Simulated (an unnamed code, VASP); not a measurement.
**Mg in VASP and in the unnamed code**

Contents of INCAR:

```
SYSTEM = Mg
ALGO     = Fast           ! electronic algorithm
EDIFF    = 1E-6           ! SCF threshold, eV
EDIFFG   = -0.05          ! ionic threshold
ENCUT    = 600            ! plane-wave cutoff, eV
GGA      = PE             ! functional
IBRION   = 2              ! ionic algorithm
ISIF     = 3              ! what is computed and relaxed
ISMEAR   = 0              ! smearing method
LASPH    = .TRUE.         ! aspherical terms in the spheres
LCHARG   = .FALSE.        ! write CHGCAR
LREAL    = .FALSE.        ! projectors in reciprocal space
LWAVE    = .FALSE.        ! write WAVECAR
NELM     = 80             ! most SCF steps
NSW      = 80             ! ionic steps
PREC     = Accurate       ! precision mode
SIGMA    = 0.1            ! smearing width, eV
```

Contents of KPOINTS:

```
k-points
0
G
  10 10 10
  0 0 0
```

The input POSCAR:

```
Mg
1.0
   -1.5428193031      1.5428193031      1.4424670212
    1.5428193031     -1.5428193031      1.4424670212
    1.5428193031      1.5428193031     -1.4424670212
Mg
1
Direct
    0.0000000000      0.0000000000      0.0000000000
```

Input for the unnamed code:

```yaml
crystal:
  lattice:
    - [-1.5428193031, 1.5428193031, 1.4424670212]
    - [1.5428193031, -1.5428193031, 1.4424670212]
    - [1.5428193031, 1.5428193031, -1.4424670212]
  atoms:
    - { symbol: Mg, position: [0.0, 0.0, 0.0] }
basis:
  ecutwfc: 420
kpoints:
  mp_grid: { grid: [10, 10, 10] }
hamiltonian:
  xc: pbe
scf:
  occupations: { method: gaussian, width: 0.1 }
output:
  forces: true
  stress: true
  eigenvalues: true
relax:
  adjacent_minimum: "off"
  f_tol: 0.05
  max_steps: 60
  cell: { stress_tol: 0.5 }
```

Alike in both runs: task relaxation of cell and atoms; functional PBE; k mesh 10 × 10 × 10; occupations gaussian, width 0.1 eV; no spin polarisation.

|  | VASP | unnamed code |
| --- | --- | --- |
| version | VASP 6.6.1 | unnamed code |
| potentials or method | VASP PAW PBE potentials, release 64 (Mg), cutoff 600 eV | scalar-relativistic, plane waves, PAW |
| valence electrons in the cell | 2 | 10 |

The unnamed code gave:

```
gap on the k mesh at the Fermi level, each at its own relaxed structure (eV) : none
relaxed volume (Å³/atom)                                                     : 22.83
relaxed cell length with the largest relative difference (Å)                 : 3.097
```

Task: Estimate VASP's values.

Result: gap on the k mesh at the Fermi level, each at its own relaxed structure (eV): none; relaxed volume (Å³/atom): 22.96; relaxed cell length with the largest relative difference (Å): 3.104.

A gap of «none» marks a metal or a gap that the smearing closes. VASP's potentials hold 2 valence electrons a cell and the unnamed code's 10, so a difference there can come from the potentials and not from the codes.

Noted on VASP's run: the volume moved by over 15 %.

Cost of the runs:

|  | VASP | unnamed code |
| --- | --- | --- |
| wall time | not given | 18 s |
| run on | 1 core | 1 thread |
| processor | Intel Xeon Platinum 8375C (Ice Lake) | not recorded |
| launch command | `mpirun -np 1 vasp_std > vasp.out` | `dft run input.yaml --threads 1 --pin off --max-ram 1331MiB --backend cpu --events-out ev --progress --plain --runs-dir out` |

Each run was timed once on a host shared with other jobs, which can slow it. The unnamed code's time covers its whole relaxation, of 9 steps. The unnamed code was a development build.
